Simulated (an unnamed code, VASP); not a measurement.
# Two plane-wave programs on Ti4HBr

File INCAR:

```
ALGO = Normal
EDIFF = 1E-7
ENCUT = 520
GGA = PE
ISIF = 2
ISMEAR = 0
ISPIN = 2
LASPH = True
LCHARG = False
LMAXMIX = 4
LORBIT = 11
LREAL = False
LWAVE = False
MAGMOM = 1 1 1 1 0 0
NBANDS = 41
NELM = 150
PREC = Accurate
SIGMA = 0.1
```

KPOINTS

```
k-points
0
Gamma
  4 4 4
```

POSCAR

```
Ti4HBr
1.0
    4.3780003700      0.0000000000      0.0000000000
    0.0000000000      4.3780003700      0.0000000000
    0.0000000000      0.0000000000      4.3780003700
Ti H Br
4 1 1
Direct
    0.1480000000      0.1480000000      0.1480000000
    0.1480000000      0.8520000000      0.8520000000
    0.8520000000      0.8520000000      0.1480000000
    0.8520000000      0.1480000000      0.8520000000
    0.0000000000      0.0000000000      0.0000000000
    0.5000000000      0.5000000000      0.5000000000
```

Input for the unnamed code:

```yaml
crystal:
  lattice:
    - [4.37800037, 0.0, 0.0]
    - [0.0, 4.37800037, 0.0]
    - [0.0, 0.0, 4.37800037]
  atoms:
    - { symbol: Ti, position: [0.148, 0.148, 0.148], spin: 1.0 }
    - { symbol: Ti, position: [0.148, 0.852, 0.852], spin: 1.0 }
    - { symbol: Ti, position: [0.852, 0.852, 0.148], spin: 1.0 }
    - { symbol: Ti, position: [0.852, 0.148, 0.852], spin: 1.0 }
    - { symbol: H, position: [0.0, 0.0, 0.0] }
    - { symbol: Br, position: [0.5, 0.5, 0.5] }
basis:
  ecutwfc: 420
kpoints:
  mp_grid: { grid: [4, 4, 4] }
hamiltonian:
  xc: pbe
scf:
  occupations: { method: gaussian, width: 0.1 }
  lower_state_search: "off"
output:
  forces: true
  stress: true
  eigenvalues: true
  populations: true
magnetization:
  spin_polarized: true
```

Change from the starting cell: species swapped into the H4BrN type (P-43m, No. 215).

Alike in both runs: task single point; functional PBE; k mesh 4 × 4 × 4; occupations gaussian, width 0.1 eV; collinear spin.

|  | VASP | unnamed code |
| --- | --- | --- |
| version | VASP 6.6.1 | unnamed code |
| potentials or method | VASP PAW PBE potentials, release 64 (Ti_sv, H, Br) | scalar-relativistic, plane waves, PAW |
| plane-wave cutoff (eV) | 520 | 420 |
| valence electrons in the cell | 56 | 56 |

The unnamed code gave:

```
gap on the k mesh at the Fermi level (eV)                     : none
rms of the force components (eV/Å)                            : 17.506
net moment per atom (μB)                                      : 0.65
size of the moment on the site where the two differ most (μB) : 0.25
```

Question: Which values does VASP return?

Answer: gap on the k mesh at the Fermi level (eV): none; rms of the force components (eV/Å): 20.424; net moment per atom (μB): 0.70; size of the moment on the site where the two differ most (μB): 1.02.

Site moments also hang on the region over which each program counts them. Atom by atom the forces differ by 2.918 eV/Å (rms over components). A gap of «none» marks a metal or a gap that the smearing closes.

Time and hardware:

|  | unnamed code | VASP |
| --- | --- | --- |
| wall time | 8.7 s | not given |
| run on | 1 thread | 1 core |
| processor | Intel Xeon 6975P-C (Granite Rapids) | virtual AMD Turin |
| launch command | `dft run input.yaml --threads 1 --pin off --max-ram 2560MiB --backend cpu --events-out ev --progress --plain --runs-dir out` | `mpirun -np 1 vasp_std > vasp.out` |

Each run was timed once on a shared host, so it is rough. A time includes anything else that the run computed. The unnamed code was a development build.
